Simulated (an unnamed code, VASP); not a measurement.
## BaTe: VASP beside the unnamed code

```
Ba Te
1.0
     0.00000    3.89017    3.89017
     3.89017    0.00000    3.89017
     3.89017    3.89017    0.00000
Ba Te
1 1
Direct
  0.00000 0.00000 0.00000
  0.25000 0.25000 0.25000
```

Change from the starting cell: volume scaled by 0.98, PAW files.

Alike in both runs: task electric field gradients; functional PBE; k mesh 11 × 11 × 11; occupations fermi-dirac, width 0.05 eV; no spin polarisation.

|  | VASP | unnamed code |
| --- | --- | --- |
| version | VASP 6.6.1 | unnamed code |
| potentials or method | VASP PAW PBE potentials, release 64 (Ba_sv, Te) | PAW with the unnamed code's default frozen-core files, scalar-relativistic |
| plane-wave cutoff (eV) | 520 | 420 |
| valence electrons in the cell | 16 | 26 |

|  | VASP | unnamed code | unnamed code less VASP |
| --- | --- | --- | --- |
| gap on the k mesh at the Fermi level (eV) | 2.62 | 2.60 | -0.012 |
| pressure (GPa) | 0.6 | 0.4 | -0.22 |

The functional is the same, so the differences come from potentials, cutoffs and numerics. VASP's potentials hold 16 valence electrons a cell and the unnamed code's 26, so a difference there can come from the potentials and not from the codes.

Neither program's run includes spin-orbit coupling.
